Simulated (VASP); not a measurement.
Here is a VASP 6.6.1 calculation.

Contents of INCAR:

```
ALGO = Normal
EDIFF = 1E-6
ENCUT = 520
GGA = PE
ISIF = 2
ISMEAR = 0
LASPH = T
LCHARG = T
LELF = T
LREAL = F
LVHAR = T
LWAVE = F
NBANDS = 19
NELM = 100
PREC = Accurate
SIGMA = 0.05
```

File KPOINTS:

```
k-points
0
Gamma
  10 10 10
```

POSCAR

```
RaF2
1.0
    0.0000000000      3.2210957254      3.2210957254
    3.2210957254      0.0000000000      3.2210957254
    3.2210957254      3.2210957254      0.0000000000
Ra F
1 2
Direct
    0.0000000000      0.0000000000      0.0000000000
    0.2500000000      0.2500000000      0.2500000000
    0.7500000000      0.7500000000      0.7500000000
```

Potentials or basis: VASP PAW PBE potentials, release 64 (Ra_sv, F).

Launch:

```bash
$ cat potpaw_PBE.64/Ra_sv/POTCAR potpaw_PBE.64/F/POTCAR > POTCAR
$ mpirun -np 1 vasp_std > vasp.out
```

**Question.** Estimate the band gap on the k mesh.

**Answer.** 5.94 eV (least direct gap 6.07 eV).

**Question.** What does it give for the pressure?

**Answer.** -0.1 GPa.

Caveat: spin-orbit coupling is left out, which moves the levels of the heavy elements. A k mesh can miss the band edges.

The PBE single point behind this (3 atoms in its input) needed 2.2 min on one MPI rank of AMD EPYC 7R13 (Zen 3). The host was shared with other jobs.
